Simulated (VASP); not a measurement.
# LaBr (R-3m) in VASP: further runs

Runs on LaBr. Level: LDA. Tasks: single point.

Program: VASP 6.6.1. These are calculated values, not measurements. Logs are shortened: lines on timing, memory, paths and dates and some standing lists are left out, and cuts for length are marked.

### Step 1. The cell of the first run

The structure is trigonal, space group R-3m (No. 166). Conventional cell: a = 4.132 Å, b = 4.132 Å, c = 31.904 Å, α = 90.00°, β = 90.00°, γ = 120.00°. Within 4.2 Å of La (site symmetry 3m) lie 3 Br at 3.07 Å and 9 La at 3.82 to 4.13 Å. Br (site symmetry 3m) has 3 La at 3.07 Å and 6 Br at 4.13 Å within 4.2 Å.

### Step 2. Single point, LDA

INCAR

```
SYSTEM = LaBr
ALGO     = Normal         ! electronic algorithm
EDIFF    = 1E-6           ! SCF threshold, eV
ENCUT    = 520            ! plane-wave cutoff, eV
GGA      = CA             ! functional
ISIF     = 2              ! what is computed and relaxed
ISMEAR   = -1             ! smearing method
LASPH    = .TRUE.         ! aspherical terms in the spheres
LCHARG   = .TRUE.         ! write CHGCAR
LELF     = .TRUE.         ! ELF
LREAL    = .FALSE.        ! projectors in reciprocal space
LVHAR    = .TRUE.       
LWAVE    = .FALSE.        ! write WAVECAR
NBANDS   = 26             ! bands
NELM     = 100            ! most SCF steps
PREC     = Accurate       ! precision mode
SIGMA    = 0.05           ! smearing width, eV
```

KPOINTS

```
k-points
0
G
  8 8 8
  0 0 0
```

POSCAR

```
LaBr
1.0
    2.0660449270      1.1928315948     10.6345596304
   -2.0660449270      1.1928315948     10.6345596304
    0.0000000000     -2.3856631895     10.6345596304
La Br
2 2
Direct
    0.8801070000      0.8801070000      0.8801070000
    0.1198930000      0.1198930000      0.1198930000
    0.6074260000      0.6074260000      0.6074260000
    0.3925740000      0.3925740000      0.3925740000
```

Potentials or basis: VASP PAW LDA potentials, release 64 (La, Br).

On the command line:

```sh
$ cat potpaw_LDA.64/La/POTCAR potpaw_LDA.64/Br/POTCAR > POTCAR
$ mpirun -np 1 vasp_std > vasp.out
```

OUTCAR:

```text
SYSTEM = LaBr
   EDIFF = 1E-6
   ENCUT = 520
   GGA = CA
   ISIF = 2
   ISMEAR = -1
   LASPH = .TRUE.
   LREAL = .FALSE.
   NELM = 100
   PREC = Accurate

 ion  position               nearest neighbor table
   1  0.880  0.880  0.880-   3 3.07   3 3.07   3 3.07
   2  0.120  0.120  0.120-   4 3.07   4 3.07   4 3.07
   3  0.607  0.607  0.607-   1 3.07   1 3.07   1 3.07
   4  0.393  0.393  0.393-   2 3.07   2 3.07   2 3.07

  LATTYP: Found a trigonal (rhomboedric) cell.
 ALAT       =    10.8988644999
 COS(alpha) =     0.9281301048

  Lattice vectors:

 A1 = (   2.0660449270,   1.1928315948,  10.6345596304)
 A2 = (  -2.0660449270,   1.1928315948,  10.6345596304)
 A3 = (   0.0000000000,  -2.3856631895,  10.6345596304)

Analysis of symmetry for initial positions (statically):
=====================================================================
 Subroutine PRICEL returns:
 Original cell was already a primitive cell.

 Routine SETGRP: Setting up the symmetry group for a
 trigonal (rhombohedral) supercell.

 Subroutine GETGRP returns: Found 12 space group operations
 (whereof 12 operations were pure point group operations)
 out of a pool of 12 trial point group operations.

The static configuration has the point symmetry D_3d.

Analysis of symmetry for dynamics (positions and initial velocities):
=====================================================================
 Subroutine PRICEL returns:
 Original cell was already a primitive cell.

 Routine SETGRP: Setting up the symmetry group for a
 trigonal (rhombohedral) supercell.

 Subroutine GETGRP returns: Found 12 space group operations
 (whereof 12 operations were pure point group operations)
 out of a pool of 12 trial point group operations.

The dynamic configuration has the point symmetry D_3d.

 Subroutine INISYM returns: Found 12 space group operations
 (whereof 12 operations are pure point group operations),
 and found     1 'primitive' translations

----------------------------------------------------------------------------------------

                                     Primitive cell

  volume of cell :     157.2496

  direct lattice vectors                    reciprocal lattice vectors
     2.066044927  1.192831595 10.634559630     0.242008290  0.139723551  0.031344348
[... 88 lines left out ...]
   ENCUT  =  520.0 eV  38.22 Ry    6.18 a.u.  20.26 20.26 20.26*2*pi/ulx,y,z
   NELM   =    100;   NELMIN=  2; NELMDL= -5     # of ELM steps
   EDIFF  = 0.1E-05   stopping-criterion for ELM
   LREAL  =      F    real-space projection
   EDIFFG = 0.1E-04   stopping-criterion for IOM
   NSW    =      0    number of steps for IOM
   IBRION =     -1    ionic relax: 0-MD 1-quasi-New 2-CG
   NFREE  =      0    steps in history (QN), initial steepest desc. (CG)
   ISIF   =      2    stress and relaxation
   ISYM   =      2    0-nonsym 1-usesym 2-fastsym
   POTIM  = 0.5000    time-step for ionic-motion
   TEBEG  =    0.0;   TEEND  =   0.0 temperature during run
   PSTRESS=    0.0 pullay stress
   NELECT =      36.0000    total number of electrons
   NUPDOWN=      -1.0000    fix difference up-down
   EMIN   =  10.00;   EMAX   =-10.00  energy-range for DOS
   EFERMI =   0.00;   METHOD = LEGACY
   ISMEAR =    -1;   SIGMA  =   0.05  broadening in eV -4-tet -1-fermi 0-gaus
   EFERMI_NEDOS =   21; number of points for ismear=-14 and -15
   IALGO  =     38    algorithm
   IMIX   =      4    mixing-type and parameters
     AMIX     =   0.40;   BMIX     =  1.00
     AMIX_MAG =   1.60;   BMIX_MAG =  1.00
  volume/ion in A,a.u.               =      39.31       265.29
  Fermi-wavevector in a.u.,A,eV,Ry     =   1.001488  1.892538 13.646349  1.002978
  Thomas-Fermi vector in A             =   2.133913
   LORBIT       =      0    0 simple, 1 ext, 2 COOP (PROOUT), +10 PAW based schemes
   GGA     = CA    functional components
   LHFCALC =     F    Hartree Fock is set to
   AEXX    =    0.0000 exact exchange contribution
   IVDW    =     0    specifies the selected vdW correction
   LEPSILON=     F    determine dielectric tensor
   LRPA    =     F    only Hartree local field effects (RPA)
 non-spin polarized calculation
  energy-cutoff  :      520.00
  volume of cell :      157.25
 maximum number of plane-waves:      4270
 NGX is ok and might be reduce to    84

 number of electron      36.0000000 magnetization

 Free energy of the ion-electron system (eV)
  ---------------------------------------------------
  ext. energy  EPLUGINS =         0.00000000
  ---------------------------------------------------
  free energy    TOTEN  =       -19.89360953 eV

  energy without entropy =      -19.82617803  energy(sigma->0) =      -19.85989378

 E-fermi :   4.2113     XC(G=0):  -8.5288

 val. band max:        4.2091187208   @ k =  -0.2500   0.2500   0.1250
 cond. band min:       4.2144879528   @ k =  -0.2500   0.3750   0.2500
 fundamental gap:      0.0053692320
 Fermi energy:         4.2113318460

 k-point     1 :       0.0000    0.0000    0.0000
  band No.  band energies     occupation
      1     -28.9382      2.00000
      2     -28.8643      2.00000
      3     -13.2978      2.00000
      4     -12.9506      2.00000
      5     -12.4430      2.00000
      6     -12.4430      2.00000
[... 685 lines left out ...]
     25       5.4809      0.00000
     26       5.5116      0.00000

 [... further k-points ...]

------------------------ aborting loop because EDIFF is reached ----------------------------------------

  FORCE on cell =-STRESS in cart. coord.  units (eV):
  Direction    XX          YY          ZZ          XY          YZ          ZX
  --------------------------------------------------------------------------------------
  -------------------------------------------------------------------------------------
  Total       -2.9545327     -2.9545327     -2.6428551      0.0000000     -0.0000000      0.0000000
  in kB      -30.1029968    -30.1029968    -26.9273912      0.0000000     -0.0000000      0.0000000
  external PRESSURE =     -29.0444616 kB  Pullay stress =       0.0000000 kB

 VOLUME and BASIS-vectors are now :
 -----------------------------------------------------------------------------
  energy-cutoff  :      520.00
  volume of cell :      157.25
      direct lattice vectors                 reciprocal lattice vectors
     2.066044927  1.192831595 10.634559630     0.242008290  0.139723551  0.031344348
    -2.066044927  1.192831595 10.634559630    -0.242008290  0.139723551  0.031344348
     0.000000000 -2.385663189 10.634559630     0.000000000 -0.279447103  0.031344348

 POSITION                                       TOTAL-FORCE (eV/Angst)
 -----------------------------------------------------------------------------------
      0.00000      0.00000     28.07865         0.000000      0.000000      0.138257
      0.00000      0.00000      3.82503         0.000000     -0.000000     -0.138257
      0.00000      0.00000     19.37912         0.000000     -0.000000     -0.337678
      0.00000      0.00000     12.52455         0.000000      0.000000      0.337678
 -----------------------------------------------------------------------------------
    total drift:                               -0.000000     -0.000000     -0.000000

  FREE ENERGIE OF THE ION-ELECTRON SYSTEM (eV)
  ---------------------------------------------------
  free  energy   TOTEN  =       -19.8936095316 eV

  energy  without entropy=      -19.8261780283  energy(sigma->0) =      -19.85989378
```

OSZICAR:

```text
N       E                     dE             d eps       ncg     rms          rms(c)
DAV:   1     0.412142121575E+03    0.41214E+03   -0.13423E+04  3380   0.170E+03
DAV:   2     0.630051971250E+02   -0.34914E+03   -0.33727E+03  4982   0.291E+02
DAV:   3    -0.109542094037E+02   -0.73959E+02   -0.72338E+02  5014   0.169E+02
DAV:   4    -0.194498409987E+02   -0.84956E+01   -0.81987E+01  6314   0.497E+01
DAV:   5    -0.202521452869E+02   -0.80230E+00   -0.78940E+00  5694   0.158E+01    0.526E+00
DAV:   6    -0.199755049617E+02    0.27664E+00   -0.23804E+00  6496   0.909E+00    0.245E+00
DAV:   7    -0.199018645885E+02    0.73640E-01   -0.46167E-01  5384   0.355E+00    0.882E-01
DAV:   8    -0.198934357270E+02    0.84289E-02   -0.72290E-02  6224   0.190E+00    0.262E-01
DAV:   9    -0.198933195256E+02    0.11620E-03   -0.72147E-03  5712   0.559E-01    0.108E-01
DAV:  10    -0.198935241383E+02   -0.20461E-03   -0.15533E-03  5792   0.248E-01    0.568E-02
DAV:  11    -0.198935748229E+02   -0.50685E-04   -0.20047E-04  5888   0.939E-02    0.337E-02
DAV:  12    -0.198936093959E+02   -0.34573E-04   -0.92031E-05  5536   0.498E-02    0.572E-03
DAV:  13    -0.198936093442E+02    0.51704E-07   -0.13844E-05  5160   0.239E-02    0.376E-03
DAV:  14    -0.198936095316E+02   -0.18749E-06   -0.53051E-06  4696   0.135E-02
   1 F= -.19893610E+02 E0= -.19859894E+02  d E =-.674315E-01
```

stdout:

```text
POSCAR found type information on POSCAR LaBr
 POSCAR found :  2 types and       4 ions
 scaLAPACK will be used
 LDA part: xc-table for (Slater(with rela. corr.)+CA(PZ))
 , standard interpolation
 POSCAR, INCAR and KPOINTS ok, starting setup
 FFT: planning ... GRIDC
 FFT: planning ... GRID_SOFT
 FFT: planning ... GRID
 WAVECAR not read
 entering main loop
```

Wall time 23 min (1 thread of Intel Xeon 6975P-C (Granite Rapids), shared host); peak memory 0.89 GiB.

What came out:

| Item | Value |
| --- | --- |
| Free energy | -19.8936 eV |
| Pressure | -2.9 GPa |
| Largest force | 0.338 eV/Å |
| Band gap on the k mesh | zero (bands 18 and 19 overlap by 0.09 eV) |

Forces on the atoms (eV/Å):
```
La   0.000  0.000  0.138
La   0.000  0.000 -0.138
Br   0.000  0.000 -0.338
Br   0.000  0.000  0.338
```

Levels at points of the mesh, in eV from the Fermi level:
| k point | band 14 | band 15 | band 16 | band 17 | band 18 | band 19 | band 20 | band 21 | band 22 | band 23 |
| --- | --- | --- | --- | --- | --- | --- | --- | --- | --- | --- |
| (0.00, 0.00, 0.00) | -3.71 | -3.65 | -3.65 | -1.25 | -0.48 | 0.98 | 1.02 | 1.02 | 1.08 | 1.08 |
| (0.50, 0.00, 0.00) | -4.17 | -3.91 | -3.88 | -0.82 | 0.08 | 0.11 | 0.55 | 1.10 | 1.15 | 1.19 |
| (0.50, 0.50, 0.00) | -4.13 | -3.95 | -3.84 | -0.79 | 0.00 | 0.09 | 0.58 | 1.10 | 1.13 | 1.19 |
| (0.50, 0.50, 0.50) | -3.68 | -3.68 | -3.68 | -1.02 | -0.65 | 0.99 | 1.02 | 1.02 | 1.08 | 1.08 |

Caveat: spin-orbit coupling is left out, which moves the levels of the heavy elements.

### Step 3. Single point, LDA (41.28 Å³/atom)

This run uses another cell than the first one, of 41.28 Å³/atom.

INCAR

```
SYSTEM = LaBr
PREC = Accurate
ENCUT = 520
EDIFF = 1E-6
ISMEAR = -1
SIGMA = 0.05
LREAL = .FALSE.
LASPH = .TRUE.
NELM = 100
ALGO = Normal
ISIF = 2
LWAVE = .FALSE.
LCHARG = .FALSE.
NBANDS = 26
```

KPOINTS

```
regular mesh
0
G
  8 8 8
  0 0 0
```

POSCAR

```
LaBr
1.0
    2.0999205368      1.2123896872     10.8089276647
   -2.0999205368      1.2123896872     10.8089276647
    0.0000000000     -2.4247793744     10.8089276647
La Br
2 2
Direct
    0.8801070000      0.8801070000      0.8801070000
    0.1198930000      0.1198930000      0.1198930000
    0.6074260000      0.6074260000      0.6074260000
    0.3925740000      0.3925740000      0.3925740000
```

Potentials or basis: VASP PAW LDA potentials, release 64 (La, Br).

On the command line:

```sh
$ cat potpaw_LDA.64/La/POTCAR potpaw_LDA.64/Br/POTCAR > POTCAR
$ mpirun -np 1 vasp_std > vasp.out
```

Run time: 21 min. Hardware: 1 thread of Intel Xeon 6975P-C (Granite Rapids), shared host; peak memory 0.9 GiB.

The run converged. Its results:

```
Free energy            : -19.7253 eV
Pressure               : -3.9 GPa
Largest force          : 0.569 eV/Å
Band gap on the k mesh : zero (bands 18 and 19 overlap by 0.04 eV)
```

Forces on the atoms (eV/Å):
```
La   0.000  0.000  0.315
La   0.000  0.000 -0.315
Br   0.000  0.000 -0.569
Br   0.000  0.000  0.569
```

Stress tensor (GPa, compression positive):
```
-4.07  0.00  0.00
 0.00 -4.07  0.00
 0.00  0.00 -3.61
```

Levels at points of the mesh, in eV from the Fermi level:
```csv
k point,band 14,band 15,band 16,band 17,band 18,band 19,band 20,band 21,band 22,band 23
"(0.00, 0.00, 0.00)",-3.58,-3.53,-3.53,-1.27,-0.43,0.93,1.00,1.00,1.02,1.02
"(0.50, 0.00, 0.00)",-4.03,-3.78,-3.75,-0.71,0.04,0.09,0.60,1.04,1.07,1.10
"(0.50, 0.50, 0.00)",-3.99,-3.81,-3.71,-0.69,-0.03,0.08,0.62,1.03,1.06,1.10
"(0.50, 0.50, 0.50)",-3.56,-3.56,-3.56,-1.06,-0.58,0.93,1.00,1.00,1.02,1.02
```

Caveat: the cell stands under tension; spin-orbit coupling is left out, which moves the levels of the heavy elements.

(Continued in part 2 of 2.)
